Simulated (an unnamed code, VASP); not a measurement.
## Two plane-wave programs on GaSb

```
Ga Sb
1.0
     4.54338    0.00000    0.00000
     0.00000    4.54338    0.00000
     0.00000    0.00000    4.99711
Ga Sb
2 2
Direct
  0.50000 0.50000 0.00000
  0.00000 0.00000 0.00000
  0.50000 0.00000 0.34054
  0.00000 0.50000 0.65946
```

Alike in both runs: functional PBE; k mesh 10 × 10 × 10; occupations gaussian, width 0.1 eV; no spin polarisation.

The unnamed code relaxed the structure, and its values are those at the end. VASP's run is a single point on that final structure, the one shown.

|  | VASP | unnamed code |
| --- | --- | --- |
| version | VASP 6.6.1 | unnamed code |
| potentials or method | VASP PAW PBE potentials, release 64 (Ga_d, Sb), cutoff 520 eV | scalar-relativistic, plane waves, PAW |
| valence electrons in the cell | 36 | 56 |

The unnamed code gave:

| Quantity | Value |
| --- | --- |
| gap on the k mesh at the Fermi level (eV) | none |
| pressure (GPa) | 0.0 |
| rms of the force components (eV/Å) | 0.001 |

Problem. Which values does VASP return?

Solution. gap on the k mesh at the Fermi level (eV): none; pressure (GPa): 0.1; rms of the force components (eV/Å): 0.012.

A gap of «none» marks a metal or a gap that the smearing closes. With one functional, cell and mesh, what is left measures potentials, basis and numerics. VASP's potentials hold 36 valence electrons a cell and the unnamed code's 56, so a difference there can come from the potentials and not from the codes.

Spin-orbit coupling is off throughout.

Run times:

- unnamed code: 214 s of wall time on 1 thread of an Intel Xeon Platinum 8259CL (Skylake/Cascade Lake), started by `dft run input.yaml --threads 1 --pin off --max-ram 2560MiB --backend cpu --events-out ev --progress --plain --runs-dir out`.

Each time is that of a single run on a shared host, so it is rough. The unnamed code's time covers its whole relaxation, of 7 steps. The unnamed code was a development build. These times show the scale of the cost.
